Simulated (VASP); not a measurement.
Input of a VASP 6.6.1 run:

Contents of POSCAR:

```
RbGeF3
1.0
    4.3358729806      0.0000000000      0.0000000000
    0.0000000000      4.4243601843      0.0000000000
    0.0000000000      0.0000000000      4.4243601843
Rb Ge F
1 1 3
Direct
    0.0000000000      0.0000000000      0.0000000000
    0.5000000000      0.5000000000      0.5000000000
    0.5000000000      0.5000000000      0.0000000000
    0.5000000000      0.0000000000      0.5000000000
    0.0000000000      0.5000000000      0.5000000000
```

File INCAR.step1:

```
SYSTEM = RbGeF3
PREC = Accurate
ENCUT = 520
ISMEAR = 0
SIGMA = 0.01
LREAL = .FALSE.
LASPH = .TRUE.
NELM = 60
NBANDS = 30
GGA = PE
ALGO = Normal
EDIFF = 1E-4
LWAVE = .TRUE.
LCHARG = .FALSE.
```

File INCAR.step2:

```
SYSTEM = RbGeF3
PREC = Accurate
ENCUT = 520
EDIFF = 1E-6
ISMEAR = 0
SIGMA = 0.01
LREAL = .FALSE.
LASPH = .TRUE.
NELM = 60
ALGO = Normal
ISIF = 2
LWAVE = .FALSE.
LCHARG = .FALSE.
METAGGA = R2SCAN
LMIXTAU = .TRUE.
NBANDS = 30
ISTART = 1
```

KPOINTS

```
Automatic mesh
0
G
  6 6 6
  0 0 0
```

Potentials or basis: VASP PAW PBE potentials, release 64 (Rb_sv, Ge_d, F).

Command:

```bash
$ cat potpaw_PBE.64/Rb_sv/POTCAR potpaw_PBE.64/Ge_d/POTCAR potpaw_PBE.64/F/POTCAR > POTCAR
$ cp INCAR.step1 INCAR
$ mpirun -np 1 vasp_std > vasp.out
$ cp INCAR.step2 INCAR
$ mpirun -np 1 vasp_std > vasp.out
```

(1) Predict the band gap on the k mesh.

(2) What does it give for the pressure?

## Answers

(1) 1.89 eV.

(2) 1.1 GPa.

Caveat: the cell differs from its parent crystal (uniaxial x strain -2.0%); the PAW data sets were made with another functional, which shifts forces and pressure a little.

Timing: the r2SCAN single point behind this (5 atoms in its input) took 2.3 min of wall time on one MPI rank of Intel Xeon 6975P-C (Granite Rapids). The host was shared with other jobs, which can slow a run.
